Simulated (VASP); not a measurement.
Write the native input for VASP 6.6.1 that does the following.

```
Task                   : single point
Functional             : PBE
Potentials or basis    : VASP PAW PBE potentials, release 64 (Hf_pv, Si, O)
Cutoff                 : 600 eV
k mesh                 : 4 × 4 × 5
Occupations            : gaussian, width 0.2 eV
Spin                   : no spin polarisation
Dipole correction      : no
Further INCAR settings : ALGO = Normal; EDIFF = 1e-06; NBANDS = 26
```

The structure of HfSi3O2 lies in POSCAR:

```
HfSi3O2
1.0
    5.7924853925     -0.0000000031      0.0000000000
   -2.8962426936      5.0164395025      0.0000000000
    0.0000000000      0.0000000000      2.8247913747
Hf Si O
1 3 2
Direct
    0.0000000000      0.0000000000      0.5000000000
    0.0000000000      0.5000000000      0.0000000000
    0.5000000000      0.5000000000      0.0000000000
    0.5000000000      0.0000000000      0.0000000000
    0.6666666667      0.3333333333      0.5000000000
    0.3333333333      0.6666666667      0.5000000000
```

The cell was generated, and may not be a known phase.

These files were run (other wordings do the same):

INCAR

```
PREC = Accurate ; ENCUT = 600
EDIFF = 1E-6 ; ISMEAR = 0
SIGMA = 0.2 ; LREAL = False
LASPH = True ; NELM = 120
ALGO = Normal ; ISIF = 2
LWAVE = False ; LCHARG = False
GGA = PE ; NBANDS = 26
GGA_COMPAT = False
```

KPOINTS

```
regular mesh
0
Gamma
  4 4 5
```

Potentials or basis: VASP PAW PBE potentials, release 64 (Hf_pv, Si, O).

Command:

```console
$ cat potpaw_PBE.64/Hf_pv/POTCAR potpaw_PBE.64/Si/POTCAR potpaw_PBE.64/O/POTCAR > POTCAR
$ mpirun -np 1 vasp_std > vasp.out
```

Results of the run:

```
Pressure               : 0.1 GPa
Band gap on the k mesh : zero (bands 17 and 18 overlap by 0.35 eV)
```

Caveat: the k points lie up to 0.44 Å⁻¹ apart; spin-orbit coupling is left out, which moves the levels of the heavy elements.

Wall time 30 s on 1 thread of Intel Xeon 8481C (shared host), peak memory 0.23 GiB.
